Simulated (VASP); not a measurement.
Set up this calculation in VASP 6.6.1, as the native input.

* Task: single point
* Functional: PBE
* Potentials or basis: VASP PAW PBE potentials, release 64 (Cr_pv)
* Cutoff: 520 eV
* k mesh: 24 × 24 × 24
* Occupations: gaussian, width 0.15 eV
* Spin: no spin polarisation
* Dipole correction: no
* Further INCAR settings: ALGO = Fast; EDIFF = 1e-06; NBANDS = 12

The structure of Cr lies in POSCAR:

```
Cr
1.0
   -1.4779987500      1.4419500000      1.4419500000
    1.4779987500     -1.4419500000      1.4419500000
    1.4779987500      1.4419500000     -1.4419500000
Cr
1
Direct
    0.0000000000      0.0000000000      0.0000000000
```

This cell differs from its parent crystal: strain +0.0250 x Voigt [1, 0, 0, 0, 0, 0].

The input as run:

INCAR

```
  ALGO = Fast
  EDIFF = 1E-6
  ENCUT = 520
  GGA = PE
  ISIF = 2
  ISMEAR = 0
  LASPH = True
  LCHARG = False
  LREAL = False
  LWAVE = False
  NBANDS = 12
  NELM = 60
  PREC = Accurate
  SIGMA = 0.15
```

KPOINTS

```
k-points
0
Gamma
  24 24 24
```

Potentials or basis: VASP PAW PBE potentials, release 64 (Cr_pv).

The run is started by

```bash
$ cat potpaw_PBE.64/Cr_pv/POTCAR > POTCAR
$ mpirun -np 1 vasp_std > vasp.out
```

Results of the run:

The pressure is -14.4 GPa and the band gap on the k mesh is zero (bands 6 and 7 overlap by 2.93 eV).

Caveat: the cell differs from its parent crystal (strain +0.0250 x Voigt [1, 0, 0, 0, 0, 0]); the stress differs along the axes, from -19 to -12 GPa; the run has no spin polarisation.

Run time: 57 s on 1 thread of AMD EPYC 9R45 (Zen 5), with other jobs on the host, peak memory 0.22 GiB.
